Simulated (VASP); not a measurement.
# NbAs2 (C2/m) in VASP: notebook

Runs on NbAs2. Level: PBEsol. Tasks: single point.

All numbers are computed with VASP 6.6.1; they aren't measurements. Logs are shortened: lines on timing, memory, paths and dates and some standing lists are left out, and cuts for length are marked.

## 1. The cell of the first run

It takes space group C2/m (No. 12, monoclinic). Conventional cell: a = 9.333 Å, b = 3.361 Å, c = 7.773 Å, α = 90.00°, β = 119.38°, γ = 90.00°. Nb (site symmetry m) has 8 As at 2.65 to 2.72 Å and 3 Nb at 3.01 to 3.36 Å within 3.5 Å. As (site symmetry m) has 5 Nb at 2.69 to 2.72 Å and 9 As at 2.98 to 3.49 Å within 3.5 Å. As (site symmetry m) has 3 As at 2.45 to 2.83 Å and 3 Nb at 2.65 to 2.66 Å within 3.2 Å.

## 2. Single point, PBEsol

Input file INCAR:

```
SYSTEM = NbAs2
  PREC = Accurate
  ENCUT = 500
  EDIFF = 1E-6
  ISMEAR = 0
  SIGMA = 0.1
  LREAL = .FALSE.
  LASPH = .TRUE.
  NELM = 120
  ALGO = Normal
  ISIF = 2
  LWAVE = .FALSE.
  LCHARG = .FALSE.
  GGA = PS
  NBANDS = 32
  GGA_COMPAT = .FALSE.
```

Input file KPOINTS:

```
Automatic mesh
0
G
  12 12 6
  0 0 0
```

Input file POSCAR:

```
NbAs2
1.0
    4.6664627196     -1.6806752324      0.0010306896
    4.6664627196      1.6806752324      0.0010306896
   -3.8150917658      0.0000000000      6.7720787470
Nb As
2 4
Direct
    0.1568266199      0.1568266199      0.1956154371
    0.8431733801      0.8431733801      0.8043845629
    0.4051879880      0.4051879880      0.1082157932
    0.5948120120      0.5948120120      0.8917842068
    0.8588026212      0.8588026212      0.4717064183
    0.1411973788      0.1411973788      0.5282935817
```

Potentials or basis: VASP PAW PBE potentials, release 64 (Nb_sv, As).

On the command line:

```console
$ cat potpaw_PBE.64/Nb_sv/POTCAR potpaw_PBE.64/As/POTCAR > POTCAR
$ mpirun -np 1 vasp_std > vasp.out
```

OUTCAR:

```text
SYSTEM = NbAs2
   PREC = Accurate
   ENCUT = 500
   EDIFF = 1E-6
   ISMEAR = 0
   LREAL = .FALSE.
   LASPH = .TRUE.
   NELM = 120
   ISIF = 2
   GGA = PS

 ion  position               nearest neighbor table
   1  0.157  0.157  0.196-   5 2.65   5 2.65   6 2.66   3 2.69   3 2.69   3 2.72   4 2.72   4 2.72
                             2 3.01
   2  0.843  0.843  0.804-   6 2.65   6 2.65   5 2.66   4 2.69   4 2.69   4 2.72   3 2.72   3 2.72
                             1 3.01
   3  0.405  0.405  0.108-   1 2.69   1 2.69   1 2.72   2 2.72   2 2.72
   4  0.595  0.595  0.892-   2 2.69   2 2.69   2 2.72   1 2.72   1 2.72
   5  0.859  0.859  0.472-   6 2.45   1 2.65   1 2.65   2 2.66   6 2.83   6 2.83
   6  0.141  0.141  0.528-   5 2.45   2 2.65   2 2.65   1 2.66   5 2.83   5 2.83

  LATTYP: Found a base centered monoclinic cell.
 ALAT       =     9.3329256669
 B/A-ratio  =     0.3601604239
 C/A-ratio  =     0.8328333161
 COS(beta)  =    -0.4906352831

  Lattice vectors:

 A1 = (   4.6664627196,  -1.6806752324,   0.0010306896)
 A2 = (   4.6664627196,   1.6806752324,   0.0010306896)
 A3 = (  -3.8150917658,   0.0000000000,   6.7720787470)

Analysis of symmetry for initial positions (statically):
=====================================================================
 Subroutine PRICEL returns:
 Original cell was already a primitive cell.

 Routine SETGRP: Setting up the symmetry group for a
 base centered monoclinic supercell.

 Subroutine GETGRP returns: Found  4 space group operations
 (whereof  4 operations were pure point group operations)
 out of a pool of  4 trial point group operations.

The static configuration has the point symmetry C_2h.

Analysis of symmetry for dynamics (positions and initial velocities):
=====================================================================
 Subroutine PRICEL returns:
 Original cell was already a primitive cell.

 Routine SETGRP: Setting up the symmetry group for a
 base centered monoclinic supercell.

 Subroutine GETGRP returns: Found  4 space group operations
 (whereof  4 operations were pure point group operations)
 out of a pool of  4 trial point group operations.

The dynamic configuration has the point symmetry C_2h.

 Subroutine INISYM returns: Found  4 space group operations
 (whereof  4 operations are pure point group operations),
 and found     1 'primitive' translations

----------------------------------------------------------------------------------------

                                     Primitive cell

  volume of cell :     106.2374

  direct lattice vectors                    reciprocal lattice vectors
     4.666462720 -1.680675232  0.001030690     0.107134209 -0.297499475  0.060354709
     4.666462720  1.680675232  0.001030690     0.107134209  0.297499475  0.060354709
    -3.815091766  0.000000000  6.772078747    -0.000032611  0.000000000  0.147646775

  length of vectors
     4.959893609  4.959893609  7.772771432     0.321910496  0.321910496  0.147646778

  position of ions in fractional coordinates (direct lattice)
     0.156826620  0.156826620  0.195615437
     0.843173380  0.843173380  0.804384563
     0.405187988  0.405187988  0.108215793
     0.594812012  0.594812012  0.891784207
     0.858802621  0.858802621  0.471706418
     0.141197379  0.141197379  0.528293582

  ion indices of the primitive-cell ions
   primitive index   ion index
                 1           1
                 2           2
                 3           3
                 4           4
                 5           5
                 6           6

----------------------------------------------------------------------------------------

 KPOINTS: Automatic mesh

Automatic generation of k-mesh.
 Grid dimensions read from file:
 generate k-points for:   12   12    6

 Generating k-lattice:

  Cartesian coordinates                     Fractional coordinates (reciprocal lattice)
     0.008927851 -0.024791623  0.005029559     0.083333333 -0.000000000  0.000000000
     0.008927851  0.024791623  0.005029559    -0.000000000  0.083333333  0.000000000
    -0.000005435  0.000000000  0.024607796    -0.000000000 -0.000000000  0.166666667

  Length of vectors
     0.026825875  0.026825875  0.024607796

  Shift w.r.t. Gamma in fractional coordinates (k-lattice)
     0.000000000  0.000000000  0.000000000

 Subroutine IBZKPT returns following result:
 ===========================================

 Found    242 irreducible k-points:

 Following reciprocal coordinates:
            Coordinates               Weight
  0.000000  0.000000  0.000000      1.000000
  0.083333 -0.000000 -0.000000      4.000000
  0.166667 -0.000000  0.000000      4.000000
  0.250000  0.000000 -0.000000      4.000000
  0.333333  0.000000 -0.000000      4.000000
  0.416667  0.000000 -0.000000      4.000000
[... 16 lines left out ...]
  0.500000  0.166667 -0.000000      4.000000
 -0.416667  0.166667 -0.000000      4.000000
 [... further k-points ...]
   k-points           NKPTS =    242   k-points in BZ     NKDIM =    242   number of bands    NBANDS=     32
   number of dos      NEDOS =    301   number of ions     NIONS =      6
   total plane-waves  NPLWV =  77760
   dimension x,y,z NGX =    36 NGY =   36 NGZ =   60
   dimension x,y,z NGXF=    72 NGYF=   72 NGZF=  120
   ions per type =               2   4
   NGX,Y,Z   is equivalent  to a cutoff of  12.07, 12.07, 12.83 a.u.
   NGXF,Y,Z  is equivalent  to a cutoff of  24.13, 24.13, 25.67 a.u.
 SYSTEM =  NbAs2
   PREC   = accura    normal or accurate (medium, high low for compatibility)
   ISTART =      0    job   : 0-new  1-cont  2-samecut
   ICHARG =      2    charge: 1-file 2-atom 10-const
   ISPIN  =      1    spin polarized calculation?
   LNONCOLLINEAR =      F non collinear calculations
   LSORBIT =      F    spin-orbit coupling
   LASPH  =      T    aspherical Exc in radial PAW
   ENCUT  =  500.0 eV  36.75 Ry    6.06 a.u.   9.04  9.04 14.17*2*pi/ulx,y,z
   NELM   =    120;   NELMIN=  2; NELMDL= -5     # of ELM steps
   EDIFF  = 0.1E-05   stopping-criterion for ELM
   LREAL  =      F    real-space projection
   EDIFFG = 0.1E-04   stopping-criterion for IOM
   NSW    =      0    number of steps for IOM
   IBRION =     -1    ionic relax: 0-MD 1-quasi-New 2-CG
   NFREE  =      0    steps in history (QN), initial steepest desc. (CG)
   ISIF   =      2    stress and relaxation
   ISYM   =      2    0-nonsym 1-usesym 2-fastsym
   POTIM  = 0.5000    time-step for ionic-motion
   TEBEG  =    0.0;   TEEND  =   0.0 temperature during run
   PSTRESS=    0.0 pullay stress
   NELECT =      46.0000    total number of electrons
   NUPDOWN=      -1.0000    fix difference up-down
   EMIN   =  10.00;   EMAX   =-10.00  energy-range for DOS
   EFERMI =   0.00;   METHOD = LEGACY
   ISMEAR =     0;   SIGMA  =   0.10  broadening in eV -4-tet -1-fermi 0-gaus
   EFERMI_NEDOS =   21; number of points for ismear=-14 and -15
   IALGO  =     38    algorithm
   IMIX   =      4    mixing-type and parameters
     AMIX     =   0.40;   BMIX     =  1.00
     AMIX_MAG =   1.60;   BMIX_MAG =  1.00
  volume/ion in A,a.u.               =      17.71       119.49
  Fermi-wavevector in a.u.,A,eV,Ry     =   1.238516  2.340456 20.870269  1.533921
  Thomas-Fermi vector in A             =   2.373038
   LORBIT       =      0    0 simple, 1 ext, 2 COOP (PROOUT), +10 PAW based schemes
   GGA     = PS    functional components
   LHFCALC =     F    Hartree Fock is set to
   AEXX    =    0.0000 exact exchange contribution
   IVDW    =     0    specifies the selected vdW correction
   LEPSILON=     F    determine dielectric tensor
   LRPA    =     F    only Hartree local field effects (RPA)
 non-spin polarized calculation
 Gauss-broadening in eV      SIGMA  =   0.10
  energy-cutoff  :      500.00
  volume of cell :      106.24
 maximum number of plane-waves:      2717
   NGX = 19   NGY = 19   NGZ = 29

 number of electron      46.0000001 magnetization

 Free energy of the ion-electron system (eV)
  ---------------------------------------------------
  ext. energy  EPLUGINS =         0.00000000
  ---------------------------------------------------
  free energy    TOTEN  =       -45.89297093 eV

  energy without entropy =      -45.89005216  energy(sigma->0) =      -45.89151154

 E-fermi :   8.3341     XC(G=0): -11.5817

 val. band max:        8.3249390873   @ k =  -0.4167   0.4167   0.3333
 cond. band min:       8.3347360577   @ k =   0.0833   0.0000   0.5000
 fundamental gap:      0.0097969704
 Fermi energy:         8.3341126240

 k-point     1 :       0.0000    0.0000    0.0000
  band No.  band energies     occupation
      1     -46.5024      2.00000
      2     -46.4710      2.00000
      3     -22.8004      2.00000
      4     -22.6785      2.00000
      5     -22.6416      2.00000
      6     -22.5414      2.00000
[... 24 lines left out ...]
     31      13.0872      0.00000
     32      13.4928      0.00000

 k-point     2 :       0.0833   -0.0000   -0.0000
  band No.  band energies     occupation
      1     -46.5013      2.00000
      2     -46.4699      2.00000
      3     -22.7968      2.00000
      4     -22.6774      2.00000
      5     -22.6395      2.00000
      6     -22.5584      2.00000
[... 24 lines left out ...]
     31      12.7892      0.00000
     32      13.3762      0.00000

 k-point     3 :       0.1667   -0.0000    0.0000
  band No.  band energies     occupation
      1     -46.4982      2.00000
      2     -46.4671      2.00000
      3     -22.7871      2.00000
      4     -22.6746      2.00000
      5     -22.6339      2.00000
      6     -22.6047      2.00000
[... 24 lines left out ...]
     31      12.7418      0.00000
     32      13.3149      0.00000

 k-point     4 :       0.2500    0.0000   -0.0000
  band No.  band energies     occupation
      1     -46.4939      2.00000
      2     -46.4632      2.00000
      3     -22.7737      2.00000
      4     -22.6705      2.00000
      5     -22.6673      2.00000
      6     -22.6263      2.00000
[... 24 lines left out ...]
     31      12.8332      0.00000
     32      13.3053      0.00000

 k-point     5 :       0.3333    0.0000   -0.0000
  band No.  band energies     occupation
      1     -46.4896      2.00000
      2     -46.4593      2.00000
      3     -22.7604      2.00000
      4     -22.7289      2.00000
      5     -22.6792      2.00000
      6     -22.6660      2.00000
[... 584 lines left out ...]
     31      12.6450      0.00000
     32      12.9596      0.00000

 k-point    22 :       0.4167    0.1667    0.0000
  band No.  band energies     occupation
      1     -46.4936      2.00000
      2     -46.4635      2.00000
      3     -22.7682      2.00000
      4     -22.6808      2.00000
      5     -22.6684      2.00000
      6     -22.6243      2.00000
[... 24 lines left out ...]
     31      12.6834      0.00000
     32      13.0146      0.00000

 k-point    23 :       0.5000    0.1667   -0.0000
  band No.  band energies     occupation
      1     -46.4894      2.00000
      2     -46.4595      2.00000
      3     -22.7571      2.00000
      4     -22.7288      2.00000
      5     -22.6791      2.00000
      6     -22.6733      2.00000
[... 24 lines left out ...]
     31      12.7882      0.00000
     32      13.0912      0.00000

 k-point    24 :      -0.4167    0.1667   -0.0000
  band No.  band energies     occupation
      1     -46.4863      2.00000
      2     -46.4566      2.00000
      3     -22.7754      2.00000
      4     -22.7470      2.00000
      5     -22.7198      2.00000
      6     -22.6668      2.00000
[... 24 lines left out ...]
     31      12.7157      0.00000
     32      12.9856      0.00000

 [... further k-points ...]
[... 5 lines left out ...]
  --------------------------------------------------------------------------------------
  -------------------------------------------------------------------------------------
  Total        0.1894430      0.0698799      0.0665718      0.0000000      0.0000000      0.0025535
  in kB        2.8570085      1.0538654      1.0039764      0.0000000      0.0000000      0.0385091
  external PRESSURE =       1.6382834 kB  Pullay stress =       0.0000000 kB

 VOLUME and BASIS-vectors are now :
 -----------------------------------------------------------------------------
  energy-cutoff  :      500.00
  volume of cell :      106.24
      direct lattice vectors                 reciprocal lattice vectors
     4.666462720 -1.680675232  0.001030690     0.107134209 -0.297499475  0.060354709
     4.666462720  1.680675232  0.001030690     0.107134209  0.297499475  0.060354709
    -3.815091766  0.000000000  6.772078747    -0.000032611  0.000000000  0.147646775

 POSITION                                       TOTAL-FORCE (eV/Angst)
 -----------------------------------------------------------------------------------
      0.71736      0.00000      1.32505        -0.000170      0.000000     -0.001547
      4.80047      0.00000      5.44909         0.000170      0.000000      0.001547
      3.36874      0.00000      0.73368        -0.009423      0.000000      0.008498
      2.14910      0.00000      6.04046         0.009423      0.000000     -0.008498
      6.21554      0.00000      3.19620        -0.023419      0.000000     -0.005981
     -0.69770      0.00000      3.57794         0.023419      0.000000      0.005981
 -----------------------------------------------------------------------------------
    total drift:                               -0.000000     -0.000000      0.000000

  FREE ENERGIE OF THE ION-ELECTRON SYSTEM (eV)
  ---------------------------------------------------
  free  energy   TOTEN  =       -45.8929709324 eV

  energy  without entropy=      -45.8900521566  energy(sigma->0) =      -45.89151154
```

Run time: 24 min. Hardware: 1 thread of Intel Xeon 8259CL, shared host; peak memory 0.73 GiB.

What came out:

| Item | Value |
| --- | --- |
| Free energy | -45.8930 eV |
| Pressure | 0.2 GPa |
| Largest force | 0.024 eV/Å |
| Band gap on the k mesh | zero (bands 23 and 24 overlap by 0.34 eV) |

Forces in eV/Å, atoms in the order of the input:
```
Nb   0.000  0.000 -0.002
Nb   0.000  0.000  0.002
As  -0.009  0.000  0.008
As   0.009  0.000 -0.008
As  -0.023  0.000 -0.006
As   0.023  0.000  0.006
```

Caveat: the PAW data sets were made with another functional, which shifts forces and pressure a little.

## 3. Single point, PBEsol

Input file INCAR:

```
SYSTEM = NbAs2
  PREC = Accurate
  ENCUT = 500
  EDIFF = 1E-6
  ISMEAR = -1
  SIGMA = 0.15
  LREAL = .False.
  LASPH = .True.
  NELM = 120
  ALGO = Normal
  ISIF = 2
  LWAVE = .False.
  LCHARG = .False.
  GGA = PS
  NBANDS = 32
  GGA_COMPAT = .False.
```

Input file KPOINTS:

```
Automatic mesh
0
Gamma
  12 12 6
  0 0 0
```

Input file POSCAR:

```
NbAs2
1.0
    4.6671411079     -1.6798937605      0.0023468293
    4.6671411079      1.6798937605      0.0023468293
   -3.8137371346      0.0000000000      6.7755252208
Nb As
2 4
Direct
    0.1568832307      0.1568832307      0.1956748549
    0.8431167693      0.8431167693      0.8043251451
    0.4050629754      0.4050629754      0.1081617609
    0.5949370246      0.5949370246      0.8918382391
    0.8586664996      0.8586664996      0.4716298235
    0.1413335004      0.1413335004      0.5283701765
```

Potentials or basis: VASP PAW PBE potentials, release 64 (Nb_sv, As).

On the command line:

```console
$ cat potpaw_PBE.64/Nb_sv/POTCAR potpaw_PBE.64/As/POTCAR > POTCAR
$ mpirun -np 1 vasp_std > vasp.out
```

Wall time 25 min (1 thread of Intel Xeon 8259CL, shared host); peak memory 0.73 GiB.

It converged, with:

```yaml
Free_energy: -45.9219 eV
Pressure: 0.2 GPa
Largest_force: 0.025 eV/Å
Band_gap_on_the_k_mesh: zero (bands 23 and 24 overlap by 0.35 eV)
```

Forces on the atoms (eV/Å):
```
Nb   0.000  0.000 -0.002
Nb   0.000  0.000  0.002
As  -0.010  0.000  0.009
As   0.010  0.000 -0.009
As  -0.024  0.000 -0.007
As   0.024  0.000  0.007
```

Stress tensor (GPa, compression positive):
```
0.28 0.00 0.00
0.00 0.11 0.00
0.00 0.00 0.10
```

Levels at points of the mesh, in eV from the Fermi level:
| k point | band 20 | band 21 | band 22 | band 23 | band 24 | band 25 | band 26 | band 27 |
| --- | --- | --- | --- | --- | --- | --- | --- | --- |
| (0.00, 0.00, 0.00) | -1.78 | -1.18 | -0.88 | -0.31 | 0.80 | 1.22 | 2.05 | 2.86 |
| (0.50, 0.00, 0.00) | -2.26 | -1.95 | -1.54 | -1.06 | 1.45 | 1.93 | 2.26 | 2.58 |
| (0.50, 0.50, 0.00) | -0.96 | -0.78 | -0.20 | -0.15 | 0.53 | 0.74 | 1.79 | 2.26 |
| (0.00, 0.00, 0.50) | -1.74 | -1.39 | -0.67 | -0.20 | 0.10 | 2.10 | 2.14 | 2.21 |
| (0.50, 0.00, 0.50) | -1.94 | -1.85 | -1.42 | -0.73 | 0.43 | 1.24 | 1.91 | 2.59 |
| (0.50, 0.50, 0.50) | -1.03 | -0.82 | -0.78 | 0.10 | 0.53 | 1.16 | 1.31 | 2.03 |

Caveat: the PAW data sets were made with another functional, which shifts forces and pressure a little.

The gap in the log of VASP goes by the Fermi energy; the results here count the filled bands.